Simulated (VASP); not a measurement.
Wanted: the native input for a VASP 6.6.1 run.

```yaml
Task: single point
Functional: PBEsol
Potentials_or_basis: VASP PAW PBE potentials, release 64 (Se, Ga_d, Cu)
Cutoff: 520 eV
k_mesh: 7 × 7 × 7
Occupations: fermi-dirac, width 0.05 eV
Spin: no spin polarisation
Dipole_correction: no
Further_INCAR_settings: ALGO = Normal; EDIFF = 1e-06; NBANDS = 46
```

The structure of GaCuSe2 lies in POSCAR:

```
GaCuSe2
1.0
   -2.7521961517      2.7521961517      5.4004582173
    2.7521961517     -2.7521961517      5.4004582173
    2.7521961517      2.7521961517     -5.4004582173
Se Ga Cu
4 2 2
Direct
    0.1256200000      0.6250000000      0.0006200000
    0.8750000000      0.8743800000      0.4993800000
    0.6243800000      0.1250000000      0.9993800000
    0.3750000000      0.3756200000      0.5006200000
    0.2500000000      0.7500000000      0.5000000000
    0.5000000000      0.5000000000      0.0000000000
    0.7500000000      0.2500000000      0.5000000000
    0.0000000000      0.0000000000      0.0000000000
```

One way to write it, as run:

INCAR

```
SYSTEM = GaCuSe2
PREC = Accurate ; ENCUT = 520
EDIFF = 1E-6 ; ISMEAR = -1
SIGMA = 0.05 ; LREAL = .FALSE.
LASPH = .TRUE. ; NELM = 80
ALGO = Normal ; ISIF = 2
LWAVE = .FALSE. ; LCHARG = .TRUE.
GGA = PS ; LELF = .TRUE.
LVHAR = .TRUE. ; NBANDS = 46
```

KPOINTS

```
regular mesh
0
G
  7 7 7
  0 0 0
```

Potentials or basis: VASP PAW PBE potentials, release 64 (Se, Ga_d, Cu).

Launch:

```console
$ cat potpaw_PBE.64/Se/POTCAR potpaw_PBE.64/Ga_d/POTCAR potpaw_PBE.64/Cu/POTCAR > POTCAR
$ mpirun -np 1 vasp_std > vasp.out
```

It gave:

| Item | Value |
| --- | --- |
| Pressure | 4.4 GPa |
| Largest force | 0.544 eV/Å |
| Band gap on the k mesh | 0.47 eV |

Caveat: the cell stands under pressure; semilocal functionals underestimate gaps, and a narrow one can read as zero; the PAW data sets were made with another functional, which shifts forces and pressure a little.

Run time: 13 min on 1 thread of Oxide Virtual Turin-like Processor, with other jobs on the host, peak memory 0.47 GiB.
